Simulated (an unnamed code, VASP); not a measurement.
MgO: VASP beside the unnamed code

File INCAR:

```
PREC = Accurate
ENCUT = 520
EDIFF = 1E-7
ISMEAR = 0
SIGMA = 0.05
LREAL = False
LASPH = True
NELM = 80
ALGO = Normal
ISIF = 2
LWAVE = False
LCHARG = True
LELF = True
LVHAR = True
NBANDS = 36
```

The input KPOINTS:

```
regular mesh
0
Gamma
  9 9 2
```

File POSCAR:

```
MgO
1.0
    2.0806186598     -2.0806186598      0.0000000000
    2.0806186598      0.0000000000     -2.0806186598
    8.4382144043      8.1781370718      7.9180597393
Mg O
6 6
Direct
    1.0000000000     -0.0477023062      0.3816184496
    0.3333333333      0.3068320521      0.2120102498
    0.6666666667      0.5977633355      0.5512266494
    1.0000000000      0.8886946189      0.8904430490
    0.3333333333      0.2432289772      0.7208348492
    0.6666666667      0.6613664104      0.0424020500
    0.6666666667      0.6295648730      0.2968143497
    0.0000000000     -0.0159007687      0.1272061499
    0.3333333333      0.2750305146      0.4664225495
    0.6666666667      0.5659617980      0.8056389491
    1.0000000000      0.9204961563      0.6360307493
    0.3333333333      0.2114274397      0.9752471489
```

Input for the unnamed code:

```yaml
crystal:
  lattice:
    - [2.0806186598, -2.0806186598, 0.0]
    - [2.0806186598, 0.0, -2.0806186598]
    - [8.4382144043, 8.1781370718, 7.9180597393]
  atoms:
    - { symbol: Mg, position: [1.0, -0.0477023062, 0.3816184496] }
    - { symbol: Mg, position: [0.3333333333, 0.3068320521, 0.2120102498] }
    - { symbol: Mg, position: [0.6666666667, 0.5977633355, 0.5512266494] }
    - { symbol: Mg, position: [1.0, 0.8886946189, 0.890443049] }
    - { symbol: Mg, position: [0.3333333333, 0.2432289772, 0.7208348492] }
    - { symbol: Mg, position: [0.6666666667, 0.6613664104, 0.04240205] }
    - { symbol: O, position: [0.6666666667, 0.629564873, 0.2968143497] }
    - { symbol: O, position: [0.0, -0.0159007687, 0.1272061499] }
    - { symbol: O, position: [0.3333333333, 0.2750305146, 0.4664225495] }
    - { symbol: O, position: [0.6666666667, 0.565961798, 0.8056389491] }
    - { symbol: O, position: [1.0, 0.9204961563, 0.6360307493] }
    - { symbol: O, position: [0.3333333333, 0.2114274397, 0.9752471489] }
basis:
  ecutwfc: 520.0
kpoints:
  mp_grid: { grid: [9, 9, 2] }
hamiltonian:
  xc: lda
  pseudopotentials: { kind: paw, paw: { folder: soft_1 } }
scf:
  occupations: { method: gaussian, width: 0.05 }
output:
  forces: true
  stress: true
  eigenvalues: true
```

Alike in both runs: task single point; functional LDA; k mesh 9 × 9 × 2; occupations gaussian, width 0.05 eV; no spin polarisation.

|  | VASP | unnamed code |
| --- | --- | --- |
| version | VASP 6.6.1 | unnamed code |
| potentials or method | VASP PAW LDA potentials, release 64 (Mg, O), cutoff 520 eV | scalar-relativistic, plane waves, PAW |
| valence electrons in the cell | 48 | 96 |

The unnamed code gave:

- gap on the k mesh at the Fermi level (eV): 4.52
- least direct gap on the mesh (eV): 4.52
- pressure (GPa): 6.4
- traceless stress, the component that is largest in VASP (GPa): 7.84
- rms of the force components (eV/Å): 1.477

Which values does VASP return?

gap on the k mesh at the Fermi level (eV): 4.49; least direct gap on the mesh (eV): 4.49; pressure (GPa): 4.7; traceless stress, the component that is largest in VASP (GPa): 8.24; rms of the force components (eV/Å): 1.546.

LDA's correlation is that of Perdew and Zunger in VASP and of Perdew and Wang (1992) in the unnamed code. Atom by atom the forces differ by 0.071 eV/Å (rms over components). VASP's potentials hold 48 valence electrons a cell and the unnamed code's 96, so a difference there can come from the potentials and not from the codes.

How long it took:

- unnamed code: 63 s of wall time on 2 threads of an Arm Neoverse N1, started by `dft run input.yaml --threads 2 --pin off --max-ram 4096MiB --backend cpu --events-out ev --progress --plain --runs-dir out`.

Each run was timed once on a shared host, so it is rough. A run may also have computed things that aren't shown. The unnamed code was a development build.
